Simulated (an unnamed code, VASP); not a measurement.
# Ga: VASP beside the unnamed code

```
Ga
1.0
     2.21789   -3.74191    0.00000
     2.21789    3.74191    0.00000
     0.00000    0.00000    4.42496
Ga
4
Cartesian
  2.2179 -2.5772 0.3803
  2.2179 -1.1648 2.5928
  2.2179 2.5772 4.0447
  2.2179 1.1648 1.8322
```

Alike in both runs: task single point; functional LDA; k mesh 11 × 11 × 10; occupations fermi-dirac, width 0.1 eV; no spin polarisation.

|  | VASP | unnamed code |
| --- | --- | --- |
| version | VASP 6.6.1 | unnamed code |
| potentials or method | VASP PAW LDA potentials, release 64 (Ga_d) | plane waves (420 eV) with PAW, scalar-relativistic |
| plane-wave cutoff (eV) | 520 | 420 |
| valence electrons in the cell | 52 | 52 |

|  | VASP | unnamed code | unnamed code less VASP |
| --- | --- | --- | --- |
| pressure (GPa) | 0.2 | 0.0 | -0.19 |
| traceless stress, the component that is largest in VASP (GPa) | 0.10 | 0.06 | -0.038 |

The unnamed code warns that its potentials were made for another functional, while VASP's fit it. LDA's correlation is that of Perdew and Zunger in VASP and of Perdew and Wang (1992) in the unnamed code.

Run times:

|  | VASP | unnamed code |
| --- | --- | --- |
| wall time | not given | 12 s |
| run on | 1 core | 2 threads |
| processor | AMD EPYC 9R45 (Zen 5) | Arm Neoverse V2 |
| launch command | `mpirun -np 1 vasp_std > vasp.out` | `dft run input.yaml --threads 2 --pin off --max-ram 5120MiB --backend cpu --events-out ev --progress --plain --runs-dir out` |

Each time is that of a single run on a shared host, so it is rough. A time includes anything else that the run computed. The unnamed code was a development build. These times show the scale of the cost.
